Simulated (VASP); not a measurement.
# AlP (R3m) in VASP: single point with PBE

Aim: the single point of AlP with PBE.

Program: VASP 6.6.1. These are calculated values, not measurements. Logs are shortened: lines on timing, memory, paths and dates and some standing lists are left out, and cuts for length are marked.

### 1 The cell of the first run

The structure is trigonal, space group R3m (No. 160). Conventional cell: a = 3.874 Å, b = 3.874 Å, c = 9.299 Å, α = 90.00°, β = 90.00°, γ = 120.00°. Within 3.1 Å of Al (site symmetry 3m) lie 4 P at 2.34 to 2.36 Å. Within 3.1 Å of P (site symmetry 3m) lie 4 Al at 2.34 to 2.36 Å.

### 2 Single point, PBE (strain along [111] -2.0%)

INCAR

```
  PREC = Accurate
  ENCUT = 500
  EDIFF = 1E-6
  ISMEAR = -1
  SIGMA = 0.02
  LREAL = False
  LASPH = True
  NELM = 120
  ALGO = Normal
  ISIF = 2
  LWAVE = False
  LCHARG = True
  GGA = PE
  LELF = True
  LVHAR = True
  NBANDS = 11
  GGA_COMPAT = False
```

KPOINTS

```
Automatic mesh
0
Gamma
  8 8 8
```

POSCAR

```
AlP
1.0
   -0.0365234294      2.7027337786      2.7027337786
    2.7027337786     -0.0365234294      2.7027337786
    2.7027337786      2.7027337786     -0.0365234294
Al P
1 1
Direct
   -0.0010661854     -0.0010661854     -0.0010661854
    0.2510661854      0.2510661854      0.2510661854
```

Potentials or basis: VASP PAW PBE potentials, release 64 (Al, P).

Launch:

```
> cat potpaw_PBE.64/Al/POTCAR potpaw_PBE.64/P/POTCAR > POTCAR
> mpirun -np 1 vasp_std > vasp.out
```

OUTCAR:

```text
PREC = Accurate
   ENCUT = 500
   EDIFF = 1E-6
   ISMEAR = -1
   LREAL = False
   LASPH = True
   NELM = 120
   ISIF = 2
   GGA = PE

 ion  position               nearest neighbor table
   1  0.999  0.999  0.999-   2 2.34   2 2.36   2 2.36   2 2.36
   2  0.251  0.251  0.251-   1 2.34   1 2.36   1 2.36   1 2.36

  LATTYP: Found a trigonal (rhomboedric) cell.
 ALAT       =     3.8224172610
 COS(alpha) =     0.4864420707

  Lattice vectors:

 A1 = (  -0.0365234294,   2.7027337786,   2.7027337786)
 A2 = (   2.7027337786,  -0.0365234294,   2.7027337786)
 A3 = (   2.7027337786,   2.7027337786,  -0.0365234294)

Analysis of symmetry for initial positions (statically):
=====================================================================
 Subroutine PRICEL returns:
 Original cell was already a primitive cell.

 Routine SETGRP: Setting up the symmetry group for a
 trigonal (rhombohedral) supercell.

 Subroutine GETGRP returns: Found  6 space group operations
 (whereof  6 operations were pure point group operations)
 out of a pool of 12 trial point group operations.

The static configuration has the point symmetry C_3v.

Analysis of symmetry for dynamics (positions and initial velocities):
=====================================================================
 Subroutine PRICEL returns:
 Original cell was already a primitive cell.

 Routine SETGRP: Setting up the symmetry group for a
 trigonal (rhombohedral) supercell.

 Subroutine GETGRP returns: Found  6 space group operations
 (whereof  6 operations were pure point group operations)
 out of a pool of 12 trial point group operations.

The dynamic configuration has the point symmetry C_3v.

 Subroutine INISYM returns: Found  6 space group operations
 (whereof  6 operations are pure point group operations),
 and found     1 'primitive' translations

----------------------------------------------------------------------------------------

                                     Primitive cell

  volume of cell :      40.2860

  direct lattice vectors                    reciprocal lattice vectors
    -0.036523429  2.702733779  2.702733779    -0.181289525  0.183772944  0.183772944
     2.702733779 -0.036523429  2.702733779     0.183772944 -0.181289525  0.183772944
     2.702733779  2.702733779 -0.036523429     0.183772944  0.183772944 -0.181289525

  length of vectors
     3.822417261  3.822417261  3.822417261     0.316876761  0.316876761  0.316876761

  position of ions in fractional coordinates (direct lattice)
     0.998933815  0.998933815  0.998933815
     0.251066185  0.251066185  0.251066185

  ion indices of the primitive-cell ions
   primitive index   ion index
                 1           1
                 2           2

----------------------------------------------------------------------------------------

 KPOINTS: Automatic mesh

Automatic generation of k-mesh.
 Grid dimensions read from file:
 generate k-points for:    8    8    8

 Generating k-lattice:

  Cartesian coordinates                     Fractional coordinates (reciprocal lattice)
    -0.022661191  0.022971618  0.022971618     0.125000000  0.000000000  0.000000000
     0.022971618 -0.022661191  0.022971618     0.000000000  0.125000000  0.000000000
     0.022971618  0.022971618 -0.022661191     0.000000000  0.000000000  0.125000000

  Length of vectors
     0.039609595  0.039609595  0.039609595

  Shift w.r.t. Gamma in fractional coordinates (k-lattice)
     0.000000000  0.000000000  0.000000000

 Subroutine IBZKPT returns following result:
 ===========================================

 Found     65 irreducible k-points:

 Following reciprocal coordinates:
            Coordinates               Weight
  0.000000  0.000000  0.000000      1.000000
  0.125000  0.000000 -0.000000      6.000000
  0.250000  0.000000 -0.000000      6.000000
  0.375000  0.000000 -0.000000      6.000000
  0.500000  0.000000 -0.000000      3.000000
  0.125000  0.125000 -0.000000      6.000000
[... 16 lines left out ...]
  0.250000  0.125000  0.125000      6.000000
  0.375000  0.125000  0.125000      6.000000
 [... further k-points ...]
   k-points           NKPTS =     65   k-points in BZ     NKDIM =     65   number of bands    NBANDS=     11
   number of dos      NEDOS =    301   number of ions     NIONS =      2
   total plane-waves  NPLWV =  21952
   dimension x,y,z NGX =    28 NGY =   28 NGZ =   28
   dimension x,y,z NGXF=    56 NGYF=   56 NGZF=   56
   ions per type =               1   1
   NGX,Y,Z   is equivalent  to a cutoff of  12.18, 12.18, 12.18 a.u.
   NGXF,Y,Z  is equivalent  to a cutoff of  24.36, 24.36, 24.36 a.u.
 SYSTEM =  unknown system
   PREC   = accura    normal or accurate (medium, high low for compatibility)
   ISTART =      0    job   : 0-new  1-cont  2-samecut
   ICHARG =      2    charge: 1-file 2-atom 10-const
   ISPIN  =      1    spin polarized calculation?
   LNONCOLLINEAR =      F non collinear calculations
   LSORBIT =      F    spin-orbit coupling
   LASPH  =      T    aspherical Exc in radial PAW
   ENCUT  =  500.0 eV  36.75 Ry    6.06 a.u.   6.97  6.97  6.97*2*pi/ulx,y,z
   NELM   =    120;   NELMIN=  2; NELMDL= -5     # of ELM steps
   EDIFF  = 0.1E-05   stopping-criterion for ELM
   LREAL  =      F    real-space projection
   EDIFFG = 0.1E-04   stopping-criterion for IOM
   NSW    =      0    number of steps for IOM
   IBRION =     -1    ionic relax: 0-MD 1-quasi-New 2-CG
   NFREE  =      0    steps in history (QN), initial steepest desc. (CG)
   ISIF   =      2    stress and relaxation
   ISYM   =      2    0-nonsym 1-usesym 2-fastsym
   POTIM  = 0.5000    time-step for ionic-motion
   TEBEG  =    0.0;   TEEND  =   0.0 temperature during run
   PSTRESS=    0.0 pullay stress
   NELECT =       8.0000    total number of electrons
   NUPDOWN=      -1.0000    fix difference up-down
   EMIN   =  10.00;   EMAX   =-10.00  energy-range for DOS
   EFERMI =   0.00;   METHOD = LEGACY
   ISMEAR =    -1;   SIGMA  =   0.02  broadening in eV -4-tet -1-fermi 0-gaus
   EFERMI_NEDOS =   21; number of points for ismear=-14 and -15
   IALGO  =     38    algorithm
   IMIX   =      4    mixing-type and parameters
     AMIX     =   0.40;   BMIX     =  1.00
     AMIX_MAG =   1.60;   BMIX_MAG =  1.00
  volume/ion in A,a.u.               =      20.14       135.93
  Fermi-wavevector in a.u.,A,eV,Ry     =   0.955110  1.804896 12.411708  0.912235
  Thomas-Fermi vector in A             =   2.083918
   LORBIT       =      0    0 simple, 1 ext, 2 COOP (PROOUT), +10 PAW based schemes
   GGA     = PE    functional components
   LHFCALC =     F    Hartree Fock is set to
   AEXX    =    0.0000 exact exchange contribution
   IVDW    =     0    specifies the selected vdW correction
   LEPSILON=     F    determine dielectric tensor
   LRPA    =     F    only Hartree local field effects (RPA)
 non-spin polarized calculation
  energy-cutoff  :      500.00
  volume of cell :       40.29
 maximum number of plane-waves:      1032
   NGX = 13   NGY = 13   NGZ = 13

 number of electron       8.0000000 magnetization

 Free energy of the ion-electron system (eV)
  ---------------------------------------------------
  ext. energy  EPLUGINS =         0.00000000
  ---------------------------------------------------
  free energy    TOTEN  =       -10.35884557 eV

  energy without entropy =      -10.35884557  energy(sigma->0) =      -10.35884557

 E-fermi :   5.2147     XC(G=0):  -9.2485

 val. band max:        4.7869770885   @ k =   0.0000   0.0000   0.0000
 cond. band min:       6.2213039839   @ k =   0.5000   0.5000  -0.0000
 fundamental gap:      1.4343268953
 Fermi energy:         5.2147000232

 k-point     1 :       0.0000    0.0000    0.0000
  band No.  band energies     occupation
      1      -6.8897      2.00000
      2       4.6182      2.00000
      3       4.6182      2.00000
      4       4.7870      2.00000
      5       8.0322      0.00000
      6       9.1670      0.00000
      7       9.1670      0.00000
      8       9.4527      0.00000
      9      13.5227      0.00000
     10      13.5227      0.00000
     11      15.0384      0.00000

 k-point     2 :       0.1250    0.0000   -0.0000
  band No.  band energies     occupation
      1      -6.7173      2.00000
      2       3.4058      2.00000
      3       4.4778      2.00000
      4       4.6173      2.00000
      5       8.4626      0.00000
      6       9.4526      0.00000
      7       9.6309      0.00000
      8       9.8028      0.00000
      9      13.0112      0.00000
     10      13.0740      0.00000
     11      15.6647      0.00000

 k-point     3 :       0.2500    0.0000   -0.0000
  band No.  band energies     occupation
      1      -6.2318      2.00000
      2       1.4464      2.00000
      3       4.1988      2.00000
      4       4.3141      2.00000
      5       8.0864      0.00000
      6       9.7838      0.00000
      7       9.9387      0.00000
      8      11.6342      0.00000
      9      12.9270      0.00000
     10      13.1351      0.00000
     11      15.1242      0.00000

 k-point     4 :       0.3750    0.0000   -0.0000
  band No.  band energies     occupation
      1      -5.5789      2.00000
      2      -0.2019      2.00000
      3       3.9758      2.00000
      4       4.0716      2.00000
      5       7.7163      0.00000
      6       9.6129      0.00000
      7       9.7395      0.00000
      8      12.8838      0.00000
      9      14.2653      0.00000
     10      14.5427      0.00000
     11      15.4204      0.00000
[... 239 lines left out ...]
 k-point    22 :       0.1250    0.1250    0.1250
  band No.  band energies     occupation
      1      -6.7093      2.00000
      2       3.5717      2.00000
      3       4.4582      2.00000
      4       4.4582      2.00000
      5       8.3126      0.00000
      6       9.4695      0.00000
      7       9.4695      0.00000
      8      10.0292      0.00000
      9      12.9934      0.00000
     10      12.9934      0.00000
     11      15.6599      0.00000

 k-point    23 :       0.2500    0.1250    0.1250
  band No.  band energies     occupation
      1      -6.4261      2.00000
      2       2.5052      2.00000
      3       3.6847      2.00000
      4       4.4793      2.00000
      5       8.8748      0.00000
      6       9.4047      0.00000
      7       9.6156      0.00000
      8      10.8283      0.00000
      9      12.0510      0.00000
     10      13.6676      0.00000
     11      16.6185      0.00000

 k-point    24 :       0.3750    0.1250    0.1250
  band No.  band energies     occupation
      1      -5.8678      2.00000
      2       0.8554      2.00000
      3       3.1697      2.00000
      4       4.1925      2.00000
      5       8.6576      0.00000
      6       9.8398      0.00000
      7       9.9607      0.00000
      8      11.3830      0.00000
      9      12.1740      0.00000
     10      15.3414      0.00000
     11      16.3323      0.00000

 [... further k-points ...]
[... 5 lines left out ...]
  --------------------------------------------------------------------------------------
  -------------------------------------------------------------------------------------
  Total        0.7824963      0.7824963      0.7824963      0.2109914      0.2109914      0.2109914
  in kB       31.1199138     31.1199138     31.1199138      8.3911380      8.3911380      8.3911380
  external PRESSURE =      31.1199138 kB  Pullay stress =       0.0000000 kB

 VOLUME and BASIS-vectors are now :
 -----------------------------------------------------------------------------
  energy-cutoff  :      500.00
  volume of cell :       40.29
      direct lattice vectors                 reciprocal lattice vectors
    -0.036523429  2.702733779  2.702733779    -0.181289525  0.183772944  0.183772944
     2.702733779 -0.036523429  2.702733779     0.183772944 -0.181289525  0.183772944
     2.702733779  2.702733779 -0.036523429     0.183772944  0.183772944 -0.181289525

 POSITION                                       TOTAL-FORCE (eV/Angst)
 -----------------------------------------------------------------------------------
      5.36322      5.36322      5.36322        -0.004570     -0.004570     -0.004570
      1.34796      1.34796      1.34796         0.004570      0.004570      0.004570
 -----------------------------------------------------------------------------------
    total drift:                                0.000028      0.000028      0.000028

  FREE ENERGIE OF THE ION-ELECTRON SYSTEM (eV)
  ---------------------------------------------------
  free  energy   TOTEN  =       -10.3588455743 eV

  energy  without entropy=      -10.3588455743  energy(sigma->0) =      -10.35884557
```

Run time: 39 s. Hardware: 1 thread of Intel Xeon 8259CL, shared host; peak memory 0.16 GiB.

What came out:

```
Free energy            : -10.3588 eV
Pressure               : 3.1 GPa
Largest force          : 0.008 eV/Å
Band gap on the k mesh : 1.43 eV, indirect (least direct gap 3.25 eV)
```

Forces in eV/Å, atoms in the order of the input:
```
Al  -0.005 -0.005 -0.005
P    0.005  0.005  0.005
```

Caveat: the cell differs from its parent crystal (strain along [111] -2.0%). A k mesh can miss the band edges.
